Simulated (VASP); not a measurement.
# Bi2Se3 (R-3m) in VASP: further runs

Runs on Bi2Se3. Level: PBE. Tasks: single point.

All numbers are computed with VASP 6.6.1; they aren't measurements. Logs are shortened: lines on timing, memory, paths and dates and some standing lists are left out, and cuts for length are marked.

## 1. The cell of the first run

The structure is trigonal, space group R-3m (No. 166). Conventional cell: a = 4.173 Å, b = 4.173 Å, c = 29.633 Å, α = 90.00°, β = 90.00°, γ = 120.00°. Within 3.8 Å of Bi (site symmetry 3m) lie 6 Se at 2.88 to 3.09 Å. Within 4.3 Å of Se (site symmetry -3m) lie 6 Bi at 3.09 Å and 12 Se at 4.17 to 4.26 Å. Se (site symmetry 3m) has 3 Bi at 2.88 Å and 3 Se at 3.73 Å within 3.8 Å.

## 2. Single point, PBE (29.79 Å³/atom)

File INCAR:

```
SYSTEM = Bi2Se3
PREC = Accurate
ENCUT = 520
EDIFF = 1E-6
ISMEAR = 0
SIGMA = 0.02
LREAL = .False.
LASPH = .True.
NELM = 100
ALGO = Normal
ISIF = 2
LWAVE = .False.
LCHARG = .False.
GGA = PE
NBANDS = 32
```

File KPOINTS:

```
Automatic mesh
0
Gamma
  6 6 6
  0 0 0
```

File POSCAR:

```
Bi2Se3
1.0
    2.0862721566      1.2045097910      9.8775411958
   -2.0862721566      1.2045097910      9.8775411958
    0.0000000000     -2.4090195825      9.8775411958
Bi Se
2 3
Direct
    0.3988441557      0.3988441557      0.3988441557
    0.6011558443      0.6011558443      0.6011558443
    0.0000000000      0.0000000000      0.0000000000
    0.2147659792      0.2147659792      0.2147659792
    0.7852340208      0.7852340208      0.7852340208
```

Potentials or basis: VASP PAW PBE potentials, release 64 (Bi_d, Se).

Started as:

```console
cat potpaw_PBE.64/Bi_d/POTCAR potpaw_PBE.64/Se/POTCAR > POTCAR
mpirun -np 1 vasp_std > vasp.out
```

OUTCAR:

```text
SYSTEM = Bi2Se3
   PREC = Accurate
   ENCUT = 520
   EDIFF = 1E-6
   ISMEAR = 0
   LREAL = .False.
   LASPH = .True.
   NELM = 100
   ISIF = 2
   GGA = PE

 ion  position               nearest neighbor table
   1  0.399  0.399  0.399-   5 2.88   5 2.88   5 2.88   3 3.09   3 3.09   3 3.09
   2  0.601  0.601  0.601-   4 2.88   4 2.88   4 2.88   3 3.09   3 3.09   3 3.09
   3  0.000  0.000  0.000-   2 3.09   1 3.09   2 3.09   2 3.09   1 3.09   1 3.09
   4  0.215  0.215  0.215-   2 2.88   2 2.88   2 2.88
   5  0.785  0.785  0.785-   1 2.88   1 2.88   1 2.88

  LATTYP: Found a trigonal (rhomboedric) cell.
 ALAT       =    10.1670642480
 COS(alpha) =     0.9157866811

  Lattice vectors:

 A1 = (   2.0862721566,   1.2045097910,   9.8775411958)
 A2 = (  -2.0862721566,   1.2045097910,   9.8775411958)
 A3 = (   0.0000000000,  -2.4090195825,   9.8775411958)

Analysis of symmetry for initial positions (statically):
=====================================================================
 Subroutine PRICEL returns:
 Original cell was already a primitive cell.

 Routine SETGRP: Setting up the symmetry group for a
 trigonal (rhombohedral) supercell.

 Subroutine GETGRP returns: Found 12 space group operations
 (whereof 12 operations were pure point group operations)
 out of a pool of 12 trial point group operations.

The static configuration has the point symmetry D_3d.

Analysis of symmetry for dynamics (positions and initial velocities):
=====================================================================
 Subroutine PRICEL returns:
 Original cell was already a primitive cell.

 Routine SETGRP: Setting up the symmetry group for a
 trigonal (rhombohedral) supercell.

 Subroutine GETGRP returns: Found 12 space group operations
 (whereof 12 operations were pure point group operations)
 out of a pool of 12 trial point group operations.

The dynamic configuration has the point symmetry D_3d.

 Subroutine INISYM returns: Found 12 space group operations
 (whereof 12 operations are pure point group operations),
 and found     1 'primitive' translations

----------------------------------------------------------------------------------------

                                     Primitive cell

  volume of cell :     148.9297

  direct lattice vectors                    reciprocal lattice vectors
     2.086272157  1.204509791  9.877541196     0.239661924  0.138368877  0.033746590
    -2.086272157  1.204509791  9.877541196    -0.239661924  0.138368877  0.033746590
     0.000000000 -2.409019583  9.877541196     0.000000000 -0.276737753  0.033746590

  length of vectors
    10.167064248 10.167064248 10.167064248     0.278787762  0.278787762  0.278787762

  position of ions in fractional coordinates (direct lattice)
     0.398844156  0.398844156  0.398844156
     0.601155844  0.601155844  0.601155844
     0.000000000  0.000000000  0.000000000
     0.214765979  0.214765979  0.214765979
     0.785234021  0.785234021  0.785234021

  ion indices of the primitive-cell ions
   primitive index   ion index
                 1           1
                 2           2
                 3           3
                 4           4
                 5           5

----------------------------------------------------------------------------------------

 KPOINTS: Automatic mesh

Automatic generation of k-mesh.
 Grid dimensions read from file:
 generate k-points for:    6    6    6

 Generating k-lattice:

  Cartesian coordinates                     Fractional coordinates (reciprocal lattice)
     0.039943654  0.023061479  0.005624432     0.166666667 -0.000000000  0.000000000
    -0.039943654  0.023061479  0.005624432    -0.000000000  0.166666667  0.000000000
     0.000000000 -0.046122959  0.005624432     0.000000000  0.000000000  0.166666667

  Length of vectors
     0.046464627  0.046464627  0.046464627

  Shift w.r.t. Gamma in fractional coordinates (k-lattice)
     0.000000000  0.000000000  0.000000000

 Subroutine IBZKPT returns following result:
 ===========================================

 Found     32 irreducible k-points:

 Following reciprocal coordinates:
            Coordinates               Weight
  0.000000  0.000000  0.000000      1.000000
  0.166667 -0.000000 -0.000000      6.000000
  0.333333  0.000000 -0.000000      6.000000
  0.500000 -0.000000 -0.000000      3.000000
  0.166667  0.166667 -0.000000      6.000000
  0.333333  0.166667 -0.000000     12.000000
[... 16 lines left out ...]
  0.500000  0.500000  0.166667      6.000000
 -0.333333  0.500000  0.166667     12.000000
 [... further k-points ...]
   k-points           NKPTS =     32   k-points in BZ     NKDIM =     32   number of bands    NBANDS=     32
   number of dos      NEDOS =    301   number of ions     NIONS =      5
   total plane-waves  NPLWV = 512000
   dimension x,y,z NGX =    80 NGY =   80 NGZ =   80
   dimension x,y,z NGXF=   160 NGYF=  160 NGZF=  160
   ions per type =               2   3
   NGX,Y,Z   is equivalent  to a cutoff of  13.08, 13.08, 13.08 a.u.
   NGXF,Y,Z  is equivalent  to a cutoff of  26.16, 26.16, 26.16 a.u.
 SYSTEM =  Bi2Se3
   PREC   = accura    normal or accurate (medium, high low for compatibility)
   ISTART =      0    job   : 0-new  1-cont  2-samecut
   ICHARG =      2    charge: 1-file 2-atom 10-const
   ISPIN  =      1    spin polarized calculation?
   LNONCOLLINEAR =      F non collinear calculations
   LSORBIT =      F    spin-orbit coupling
   LASPH  =      T    aspherical Exc in radial PAW
   ENCUT  =  520.0 eV  38.22 Ry    6.18 a.u.  18.90 18.90 18.90*2*pi/ulx,y,z
   NELM   =    100;   NELMIN=  2; NELMDL= -5     # of ELM steps
   EDIFF  = 0.1E-05   stopping-criterion for ELM
   LREAL  =      F    real-space projection
   EDIFFG = 0.1E-04   stopping-criterion for IOM
   NSW    =      0    number of steps for IOM
   IBRION =     -1    ionic relax: 0-MD 1-quasi-New 2-CG
   NFREE  =      0    steps in history (QN), initial steepest desc. (CG)
   ISIF   =      2    stress and relaxation
   ISYM   =      2    0-nonsym 1-usesym 2-fastsym
   POTIM  = 0.5000    time-step for ionic-motion
   TEBEG  =    0.0;   TEEND  =   0.0 temperature during run
   PSTRESS=    0.0 pullay stress
   NELECT =      48.0000    total number of electrons
   NUPDOWN=      -1.0000    fix difference up-down
   EMIN   =  10.00;   EMAX   =-10.00  energy-range for DOS
   EFERMI =   0.00;   METHOD = LEGACY
   ISMEAR =     0;   SIGMA  =   0.02  broadening in eV -4-tet -1-fermi 0-gaus
   EFERMI_NEDOS =   21; number of points for ismear=-14 and -15
   IALGO  =     38    algorithm
   IMIX   =      4    mixing-type and parameters
     AMIX     =   0.40;   BMIX     =  1.00
     AMIX_MAG =   1.60;   BMIX_MAG =  1.00
  volume/ion in A,a.u.               =      29.79       201.01
  Fermi-wavevector in a.u.,A,eV,Ry     =   1.122436  2.121096 17.141460  1.259862
  Thomas-Fermi vector in A             =   2.259096
   LORBIT       =      0    0 simple, 1 ext, 2 COOP (PROOUT), +10 PAW based schemes
   GGA     = PE    functional components
   LHFCALC =     F    Hartree Fock is set to
   AEXX    =    0.0000 exact exchange contribution
   IVDW    =     0    specifies the selected vdW correction
   LEPSILON=     F    determine dielectric tensor
   LRPA    =     F    only Hartree local field effects (RPA)
 non-spin polarized calculation
 Gauss-broadening in eV      SIGMA  =   0.02
  energy-cutoff  :      520.00
  volume of cell :      148.93
 maximum number of plane-waves:      4030
 NGX is ok and might be reduce to    80

 number of electron      48.0000003 magnetization

 Free energy of the ion-electron system (eV)
  ---------------------------------------------------
  ext. energy  EPLUGINS =         0.00000000
  ---------------------------------------------------
  free energy    TOTEN  =       -20.21988998 eV

  energy without entropy =      -20.21988998  energy(sigma->0) =      -20.21988998

 E-fermi :   4.4344     XC(G=0):  -9.2450

 val. band max:        4.2855766620   @ k =   0.0000   0.0000   0.0000
 cond. band min:       4.6743956434   @ k =   0.0000   0.0000   0.0000
 fundamental gap:      0.3888189813
 Fermi energy:         4.4343871443

 k-point     1 :       0.0000    0.0000    0.0000
  band No.  band energies     occupation
      1     -18.6776      2.00000
      2     -18.6776      2.00000
      3     -18.6762      2.00000
      4     -18.6762      2.00000
      5     -18.6714      2.00000
      6     -18.6692      2.00000
[... 24 lines left out ...]
     31      10.3354      0.00000
     32      11.2373      0.00000

 k-point     2 :       0.1667   -0.0000   -0.0000
  band No.  band energies     occupation
      1     -18.6808      2.00000
      2     -18.6788      2.00000
      3     -18.6718      2.00000
      4     -18.6703      2.00000
      5     -18.6679      2.00000
      6     -18.6658      2.00000
[... 24 lines left out ...]
     31       9.6942      0.00000
     32      10.5640      0.00000

 k-point     3 :       0.3333    0.0000   -0.0000
  band No.  band energies     occupation
      1     -18.6892      2.00000
      2     -18.6858      2.00000
      3     -18.6712      2.00000
      4     -18.6668      2.00000
      5     -18.6652      2.00000
      6     -18.6622      2.00000
[... 24 lines left out ...]
     31       8.8383      0.00000
     32      10.9792      0.00000

 k-point     4 :       0.5000   -0.0000   -0.0000
  band No.  band energies     occupation
      1     -18.6941      2.00000
      2     -18.6898      2.00000
      3     -18.6737      2.00000
      4     -18.6691      2.00000
      5     -18.6657      2.00000
      6     -18.6613      2.00000
[... 654 lines left out ...]
     31       9.1518      0.00000
     32      11.3227      0.00000

 k-point    23 :       0.5000    0.5000    0.1667
  band No.  band energies     occupation
      1     -18.6892      2.00000
      2     -18.6858      2.00000
      3     -18.6712      2.00000
      4     -18.6669      2.00000
      5     -18.6652      2.00000
      6     -18.6622      2.00000
[... 24 lines left out ...]
     31       8.8810      0.00000
     32      10.7408      0.00000

 k-point    24 :      -0.3333    0.5000    0.1667
  band No.  band energies     occupation
      1     -18.6877      2.00000
      2     -18.6844      2.00000
      3     -18.6703      2.00000
      4     -18.6690      2.00000
      5     -18.6664      2.00000
      6     -18.6642      2.00000
[... 24 lines left out ...]
     31       9.2222      0.00000
     32      10.9260      0.00000

 [... further k-points ...]
[... 5 lines left out ...]
  --------------------------------------------------------------------------------------
  -------------------------------------------------------------------------------------
  Total        0.6747898      0.6747898      0.6092992      0.0000000     -0.0000000      0.0000000
  in kB        7.2593490      7.2593490      6.5548056      0.0000000     -0.0000000      0.0000000
  external PRESSURE =       7.0245012 kB  Pullay stress =       0.0000000 kB

 VOLUME and BASIS-vectors are now :
 -----------------------------------------------------------------------------
  energy-cutoff  :      520.00
  volume of cell :      148.93
      direct lattice vectors                 reciprocal lattice vectors
     2.086272157  1.204509791  9.877541196     0.239661924  0.138368877  0.033746590
    -2.086272157  1.204509791  9.877541196    -0.239661924  0.138368877  0.033746590
     0.000000000 -2.409019583  9.877541196     0.000000000 -0.276737753  0.033746590

 POSITION                                       TOTAL-FORCE (eV/Angst)
 -----------------------------------------------------------------------------------
      0.00000     -0.00000     11.81880         0.000000      0.000000     -0.008138
      0.00000     -0.00000     17.81382         0.000000     -0.000000      0.008138
      0.00000      0.00000      0.00000         0.000000      0.000000      0.000000
      0.00000     -0.00000      6.36408         0.000000      0.000000     -0.005971
      0.00000     -0.00000     23.26854         0.000000     -0.000000      0.005971
 -----------------------------------------------------------------------------------
    total drift:                               -0.000000      0.000000      0.000000

  FREE ENERGIE OF THE ION-ELECTRON SYSTEM (eV)
  ---------------------------------------------------
  free  energy   TOTEN  =       -20.2198899754 eV

  energy  without entropy=      -20.2198899754  energy(sigma->0) =      -20.21988998
```

It took 7.1 min on 1 thread of Intel Xeon 6975P-C (Granite Rapids), shared host; peak memory 0.95 GiB.

What came out:

```yaml
Free_energy: -20.2199 eV
Pressure: 0.7 GPa
Largest_force: 0.008 eV/Å
Band_gap_on_the_k_mesh: 0.39 eV
```

Forces on the atoms (eV/Å):
```
Bi   0.000  0.000 -0.008
Bi   0.000  0.000  0.008
Se   0.000  0.000  0.000
Se   0.000  0.000 -0.006
Se   0.000  0.000  0.006
```

Caveat: spin-orbit coupling is left out, which moves the levels of the heavy elements. A k mesh can miss the band edges.

[end of part 1 of 2]
